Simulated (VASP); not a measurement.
A run of VASP 6.6.1 is set up as follows.

Contents of INCAR:

```
SYSTEM = Al2O3
PREC = Accurate ; ENCUT = 600
EDIFF = 1E-6 ; ISMEAR = 0
SIGMA = 0.05 ; LREAL = .False.
LASPH = .True. ; NELM = 120
ALGO = Normal ; ISIF = 2
LWAVE = .False. ; LCHARG = .False.
GGA = PS ; NBANDS = 20
GGA_COMPAT = .False.
```

The input KPOINTS:

```
regular mesh
0
Gamma
  7 7 7
  0 0 0
```

POSCAR

```
Al2O3
1.0
    1.5008430000      0.8665120000      5.5937125800
   -1.5008430000      0.8665120000      5.5937125800
    0.0000000000     -1.7330250000      5.5937125800
Al O
2 3
Direct
    0.8070610000      0.8070610000      0.8070610000
    0.3067400000      0.3067400000      0.3067400000
    0.9718270000      0.9718270000      0.9718270000
    0.4178760000      0.4178760000      0.4178760000
    0.1934950000      0.1934950000      0.1934950000
```

Potentials or basis: VASP PAW PBE potentials, release 64 (Al, O).

Launch:

```console
$ cat potpaw_PBE.64/Al/POTCAR potpaw_PBE.64/O/POTCAR > POTCAR
$ mpirun -np 1 vasp_std > vasp.out
```

(1) Predict the pressure.

(2) Estimate the largest force.

(3) What does it give for the band gap on the k mesh?

## Answers

(1) 9.4 GPa.

(2) 0.123 eV/Å.

(3) 4.33 eV.

Caveat: the stress differs along the axes, from 7 to 15 GPa; the PAW data sets were made with another functional, which shifts forces and pressure a little.

Timing: the PBEsol single point behind this (5 atoms in its input) took 2.3 min (wall time) on one MPI rank of Intel Xeon Platinum 8375C (Ice Lake). The host was shared, so the time is rough.
